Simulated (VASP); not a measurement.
B4Pd: relaxation of cell and atoms with PBE

The system is B4Pd.

```xyz
5
Lattice="-2.3900 2.3900 2.3900 2.3900 -2.3900 2.3900 2.3900 2.3900 -2.3900" Properties=species:S:1:pos:R:3 pbc="T T T"
B     1.1520    1.1520    1.1520
B     1.2380    1.2380   -1.2380
B     1.2380   -1.2380    1.2380
B    -1.2380    1.2380    1.2380
Pd    0.0000    0.0000    0.0000
```

The cell was generated, and may not be a known phase.

```
Program                : VASP 6.6.1
Task                   : relaxation of cell and atoms
Functional             : PBE
Potentials or basis    : VASP PAW PBE potentials, release 64 (B, Pd)
Cutoff                 : 500 eV
k mesh                 : 6 × 6 × 6
Occupations            : gaussian, width 0.1 eV
Spin                   : no spin polarisation
Dipole correction      : no
Further INCAR settings : ALGO = Normal; EDIFF = 1e-07; IBRION = 2; EDIFFG = -0.04; NSW = 90; ISIF = 3
```

```yaml
Relaxed_volume: 10.59 Å³/atom
Relaxed_cell: a = 4.098 Å, b = 4.098 Å, c = 4.098 Å, α = 109.47°, β = 109.47°, γ = 109.47°
Space_group_after_relaxing_to_0.1_Å: Im-3m (No. 229)
Energy_gained_by_relaxing: 50.9 meV/atom
Ionic_steps: 3
Pressure_after_relaxing: 0.5 GPa
Largest_force_after_relaxing: 0.018 eV/Å
Band_gap_on_the_k_mesh: zero (bands 11 and 12 overlap by 3.75 eV)
```

Forces on the atoms (eV/Å):
```
B    0.010  0.010  0.010
B   -0.010 -0.010  0.010
B   -0.010  0.010 -0.010
B    0.010 -0.010 -0.010
Pd   0.000  0.000  0.000
```

The path:
```tsv
step	energy change (eV)	largest force (eV/Å)	pressure (GPa)	volume (Å³)
1	0.0000	1.5809	-3.17	54.61
2	-0.2540	0.0390	0.66	52.92
3	-0.2543	0.0180	0.47	52.97
```

Final structure:
```yaml
crystal:
  lattice:
    - [-2.36592, 2.36592, 2.36592]
    - [2.36592, -2.36592, 2.36592]
    - [2.36592, 2.36592, -2.36592]
  atoms:
    - { symbol: B, position: [0.49981, 0.49981, 0.49981] }
    - { symbol: B, position: [0.00000, 0.00000, 0.50019] }
    - { symbol: B, position: [0.00000, 0.50019, 0.00000] }
    - { symbol: B, position: [0.50019, 0.00000, 0.00000] }
    - { symbol: Pd, position: [0.00000, 0.00000, 0.00000] }
```

Levels at points of the mesh, in eV from the Fermi level:
```
           k point  band 8  band 9  band 10  band 11  band 12  band 13  band 14  band 15
(0.00, 0.00, 0.00)   -3.02   -3.02    -2.22    -2.22    -2.22     2.07     2.07     2.07
(0.50, 0.00, 0.00)   -5.10   -3.44    -0.45    -0.39     0.03     2.33     2.34     3.13
(0.50, 0.50, 0.50)   -7.33   -7.30    -1.72    -1.72     2.75     3.08     3.08     3.08
```

It took 34 s on 1 thread of Intel Xeon 8481C, on a shared host, peak memory 0.18 GiB.
